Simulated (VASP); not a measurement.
Set up this calculation in VASP 6.6.1, as the native input.

| Property | Result |
| --- | --- |
| Task | relaxation of shape and atoms at fixed volume |
| Functional | PBE |
| Potentials or basis | VASP PAW PBE potentials, release 64 (Mn_pv, As) |
| Cutoff | 500 eV |
| k mesh | 12 × 12 × 8 |
| Occupations | gaussian, width 0.1 eV |
| Spin | collinear spin |
| Starting moments | [3.14, 3.14, -0.12, -0.12] μB |
| Dipole correction | no |
| Further INCAR settings | ALGO = Normal; EDIFF = 1e-07; IBRION = 2; EDIFFG = -0.01; NSW = 50; ISIF = 4 |

The structure of MnAs lies in POSCAR:

```
MnAs
1.0
    3.7336814962      0.0000000000      0.0000000000
   -1.8668407481      3.2334630253      0.0000000000
    0.0000000000      0.0000000000      5.5925605624
Mn As
2 2
Direct
    0.0000000000      0.0000000000      0.0000000000
    0.0000000000      0.0000000000      0.5000000000
    0.3333333333      0.6666666667      0.2500000000
    0.6666666667      0.3333333333      0.7500000000
```

The input as run:

INCAR

```
SYSTEM = MnAs
PREC     = Accurate       ! precision mode
ENCUT    = 500            ! plane-wave cutoff, eV
EDIFF    = 1E-7           ! SCF threshold, eV
ISMEAR   = 0              ! smearing method
SIGMA    = 0.1            ! smearing width, eV
LREAL    = .False.        ! projectors in reciprocal space
LASPH    = .True.         ! aspherical terms in the spheres
NELM     = 200            ! most SCF steps
ALGO     = Normal         ! electronic algorithm
ISIF     = 4              ! what is computed and relaxed
LWAVE    = .False.        ! write WAVECAR
LCHARG   = .False.        ! write CHGCAR
ISPIN    = 2              ! spin polarisation
MAGMOM   = 3.14 3.14 -0.12 -0.12 ! initial moments
LORBIT   = 11             ! projections on sites
LMAXMIX  = 4              ! l up to which the mixer works
GGA      = PE             ! functional
IBRION   = 2              ! ionic algorithm
NSW      = 50             ! ionic steps
EDIFFG   = -0.01          ! ionic threshold
GGA_COMPAT= .False.      
NELMIN   = 4
```

KPOINTS

```
Automatic mesh
0
Gamma
  12 12 8
  0 0 0
```

Potentials or basis: VASP PAW PBE potentials, release 64 (Mn_pv, As).

Command:

```console
$ cat potpaw_PBE.64/Mn_pv/POTCAR potpaw_PBE.64/As/POTCAR > POTCAR
$ mpirun -np 1 vasp_std > vasp.out
```

It gave:

```yaml
Energy_gained_by_relaxing: 0.1 meV/atom
Ionic_steps: 3
Pressure_after_relaxing: -3.0 GPa
Net_moment: 6.23 μB per cell
Site_moments: Mn +3.17; As -0.13 μB
Valence_electrons_inside_the_program's_atomic_spheres: Mn 11.59; As 2.78
```

Run time: 14 min on 1 thread of Oxide Virtual Turin-like Processor, on a shared host, peak memory 0.33 GiB.
